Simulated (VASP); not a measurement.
Input of a VASP 6.6.1 run:

Contents of INCAR:

```
PREC     = Accurate       # precision mode
ENCUT    = 520            # plane-wave cutoff, eV
EDIFF    = 1E-6           # SCF threshold, eV
ISMEAR   = -1             # smearing method
SIGMA    = 0.01           # smearing width, eV
LREAL    = F              # projectors in reciprocal space
LASPH    = T              # aspherical terms in the spheres
NELM     = 120            # most SCF steps
ALGO     = Normal         # electronic algorithm
ISIF     = 2              # what is computed and relaxed
LWAVE    = F              # write WAVECAR
LCHARG   = T              # write CHGCAR
GGA      = PE             # functional
LELF     = T              # ELF
LVHAR    = T            
NBANDS   = 111            # bands
GGA_COMPAT= F
```

KPOINTS

```
Automatic mesh
0
Gamma
  1 1 1
  0.25 0.25 0.25
```

Contents of POSCAR:

```
Ti7GeO15
1.0
    4.6435389800      4.6435389800      0.0000000000
   -4.6435389800      4.6435389800      0.0000000000
    0.0000000000      0.0000000000      5.9273749100
Ti Ge O
7 1 15
Direct
   -0.0075666537      0.5141871708      0.0108599165
    0.5081097753     -0.0487699918      0.0182820798
    0.0120711652      0.0074707884      0.2679111465
   -0.0097525820      0.5112262455      0.5061301918
    0.5218609773      0.0170048484      0.5236179001
    0.0202526059      0.0150095867      0.7693047597
    0.4909214177      0.5333610310      0.7045982401
    0.4578826666      0.3877676700      0.1839452935
    0.1991592347      0.4892238425      0.2484956631
    0.6977142778      0.0066003418      0.2539207702
   -0.0001472955      0.1971893693      0.0068783205
    0.0048877241      0.8078658188     -0.0005475078
    0.5040202497      0.6807701483     -0.0059663250
    0.3092807504      0.0130979230      0.2470759517
    0.8183657857      0.5081373705      0.2529454937
    0.2038583352      0.5027057029      0.7518704734
    0.6982809758      0.0127052619      0.7668567346
    0.0031393743      0.1955300947      0.5055856855
    0.4975369717      0.7251428999      0.5061293671
    0.0058116658      0.8074218050      0.5032918302
    0.5041918726      0.3112031155      0.4902319642
    0.3130957789      0.0193822006      0.7648946906
    0.8023298871      0.4930458851      0.7509996447
```

Potentials or basis: VASP PAW PBE potentials, release 64 (Ti_sv, Ge_d, O).

Launch:

```sh
$ cat potpaw_PBE.64/Ti_sv/POTCAR potpaw_PBE.64/Ge_d/POTCAR potpaw_PBE.64/O/POTCAR > POTCAR
$ mpirun -np 1 vasp_std > vasp.out
```

Task: What does it give for the pressure?

Result: 3.3 GPa.

Task: What does it give for the band gap on the k mesh?

Result: 2.14 eV.

Task: Estimate the largest force.

Result: 0.284 eV/Å.

Forces in eV/Å, atoms in the order of the input:
```
Ti   0.109 -0.087 -0.229
Ti  -0.016 -0.092 -0.064
Ti   0.030 -0.112 -0.183
Ti   0.203  0.071 -0.011
Ti  -0.068  0.013 -0.240
Ti  -0.008 -0.095 -0.197
Ti   0.090  0.025 -0.032
Ge   0.027  0.010 -0.002
O   -0.095  0.108 -0.028
O    0.112  0.082  0.102
O   -0.057  0.112  0.058
O   -0.028  0.045  0.131
O    0.005 -0.008  0.063
O   -0.081  0.012  0.105
O   -0.090 -0.265  0.052
O    0.042 -0.152 -0.017
O   -0.004  0.126  0.080
O   -0.089  0.071  0.070
O    0.023 -0.053 -0.061
O   -0.012  0.037  0.151
O   -0.076 -0.014  0.099
O    0.095  0.052  0.115
O   -0.112  0.114  0.041
```

The PBE single point behind this (23 atoms in its input) took 8.1 min of wall time on one MPI rank of Intel Xeon 8481C. The host was shared with other jobs.
